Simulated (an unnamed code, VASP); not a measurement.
Two plane-wave programs on Mg2Sn

POSCAR

```
Mg2Sn
1.0
    0.0000000000      3.3109376512      3.3109376512
    3.3109376512      0.0000000000      3.3109376512
    3.3109376512      3.3109376512      0.0000000000
Sn Mg
1 2
Direct
    0.0000000000      0.0000000000      0.0000000000
    0.2500000000      0.2500000000      0.2500000000
    0.7500000000      0.7500000000      0.7500000000
```

File INCAR.step1:

```
PREC = Accurate ; ENCUT = 920
ISMEAR = -1 ; SIGMA = 0.02
LREAL = False ; LASPH = True
NELM = 120 ; NBANDS = 24
GGA = PE ; ALGO = Normal
EDIFF = 1E-5 ; LWAVE = True
LCHARG = False ; GGA_COMPAT = False
```

INCAR.step2

```
PREC = Accurate ; ENCUT = 920
EDIFF = 1E-6 ; ISMEAR = -1
SIGMA = 0.02 ; LREAL = False
LASPH = True ; NELM = 120
ALGO = Normal ; ISIF = 2
LWAVE = False ; LCHARG = True
METAGGA = R2SCAN ; LMIXTAU = True
LELF = True ; LVHAR = True
NBANDS = 24 ; ISTART = 1
GGA_COMPAT = False
```

KPOINTS

```
regular mesh
0
Gamma
  6 6 6
```

Input for the unnamed code:

```yaml
crystal:
  lattice:
    - [0.0, 3.3109376512, 3.3109376512]
    - [3.3109376512, 0.0, 3.3109376512]
    - [3.3109376512, 3.3109376512, 0.0]
  atoms:
    - { symbol: Sn, position: [0.0, 0.0, 0.0] }
    - { symbol: Mg, position: [0.25, 0.25, 0.25] }
    - { symbol: Mg, position: [0.75, 0.75, 0.75] }
kpoints:
  mp_grid: { grid: [6, 6, 6] }
hamiltonian:
  xc: r2scan
scf:
  occupations: { method: fermi_dirac, width: 0.02 }
  n_extra_bands: 4
output:
  forces: true
  stress: true
  eigenvalues: true
```

Alike in both runs: task single point; functional r2SCAN; k mesh 6 × 6 × 6; occupations fermi-dirac, width 0.02 eV; no spin polarisation.

|  | VASP | unnamed code |
| --- | --- | --- |
| version | VASP 6.6.1 | unnamed code |
| potentials or method | VASP PAW PBE potentials, release 64 (Sn_d, Mg_sv) | plane waves, PAW |
| plane-wave cutoff (eV) | 920 | 500 |
| valence electrons in the cell | 34 | 34 |

|  | VASP | unnamed code | unnamed code less VASP |
| --- | --- | --- | --- |
| pressure (GPa) | 3.2 | 3.2 | 0.00 |

VASP's potentials were made for PBE, not for r2SCAN. With one functional, cell and mesh, what is left measures potentials, basis and numerics.

Time and hardware:

- unnamed code: 2.3 s of wall time on 2 threads of an Arm Neoverse V2, started by `dft run input.yaml --threads 2 --pin off --max-ram 2764MiB --backend cpu --events-out ev --progress --plain --runs-dir out`.

Each time is that of a single run on a host shared with other jobs, which can slow it. A time includes anything else that the run computed. The unnamed code was a development build. These times show the scale of the cost.
